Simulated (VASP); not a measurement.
Crystal: B2P5.

```
CELL_PARAMETERS angstrom
3.25000 0.00000 0.00000
-1.62500 2.81458 0.00000
0.00000 0.00000 23.40000
ATOMIC_POSITIONS crystal
B 0.33333 0.66667 0.11000
B 0.00000 0.00000 0.22200
B 0.66667 0.33333 0.89000
B 0.00000 0.00000 0.77800
P 0.00000 0.00000 0.38200
P 0.33333 0.66667 0.43300
P 0.00000 0.00000 0.61800
P 0.66667 0.33333 0.56700
P 0.33333 0.66667 0.02600
P 0.00000 0.00000 0.13800
P 0.66667 0.33333 0.25000
P 0.66667 0.33333 0.97400
P 0.00000 0.00000 0.86200
P 0.33333 0.66667 0.75000
```

* Program: VASP 6.6.1
* Task: relaxation of cell and atoms
* Functional: PBE
* Potentials or basis: VASP PAW PBE potentials, release 64 (B_h, P)
* Cutoff: 1230 eV
* k mesh: 6 × 6 × 1
* Occupations: gaussian, width 0.2 eV
* Spin: no spin polarisation

At the start: pressure -0.0 GPa; volume 15.29 Å³/atom.

Problem. How do energy, volume and symmetry change on relaxing?

Solution. Over 18 steps the energy falls by 25.4 meV/atom and the volume is 14.75 Å³/atom (-3.5 %); space group P-3m1 (No. 164, to 0.1 Å) before and after.

Step by step:
```
step  energy change (eV)  largest force (eV/Å)  pressure (GPa)  volume (Å³)
   1              0.0000                0.8674           -0.05       214.05
   2             -0.1475                0.3009           -0.75       213.89
   3             -0.1526                0.4455           -0.87       213.85
   4             -0.2098                0.4453            0.22       211.07
   5             -0.2104                0.4730            0.35       210.76
   6             -0.2418                0.3082           -0.19       210.63
   7             -0.2500                0.2628           -0.61       210.52
   8             -0.2668                0.2943            0.21       208.65
   9             -0.2670                0.2364            0.12       208.84
  10             -0.2793                0.1552            0.20       208.54
  11             -0.2979                0.3848            0.48       207.66
  12             -0.3051                0.3576            0.33       207.76
  13             -0.3222                0.2820           -0.09       208.06
  14             -0.3363                0.2137           -0.90       208.66
  15             -0.3475                0.1401           -0.55       207.84
  16             -0.3546                0.1376            0.00       206.59
  17             -0.3546                0.1403            0.04       206.51
  18             -0.3555                0.0426            0.00       206.54
```

Final structure:
```
CELL_PARAMETERS angstrom
3.27296 0.00000 0.00000
-1.63648 2.83447 0.00000
0.00000 0.00000 22.26361
ATOMIC_POSITIONS crystal
B 0.33333 0.66667 0.11205
B 0.00000 0.00000 0.22940
B 0.66667 0.33333 0.88795
B 0.00000 0.00000 0.77060
P 0.00000 0.00000 0.37050
P 0.33333 0.66667 0.42513
P 0.00000 0.00000 0.62950
P 0.66667 0.33333 0.57487
P 0.33333 0.66667 0.02401
P 0.00000 0.00000 0.14077
P 0.66667 0.33333 0.25747
P 0.66667 0.33333 0.97599
P 0.00000 0.00000 0.85923
P 0.33333 0.66667 0.74253
```

Caveat: the k points lie up to 0.37 Å⁻¹ apart in the final cell, too coarse for converged energies and pressures of a metal; this functional lacks dispersion, which binds layers or chains, so the pressure and a relaxed spacing across them are unreliable; the relaxation stopped at a loose force limit of 0.08 eV/Å, so its end isn't a converged minimum.

The PBE cell relaxation behind this (14 atoms in its input) took 75 min of wall time on one MPI rank of Intel Xeon Platinum 8259CL (Skylake/Cascade Lake). Launch command: `mpirun -np 1 vasp_std > vasp.out`. The host was shared with other jobs.
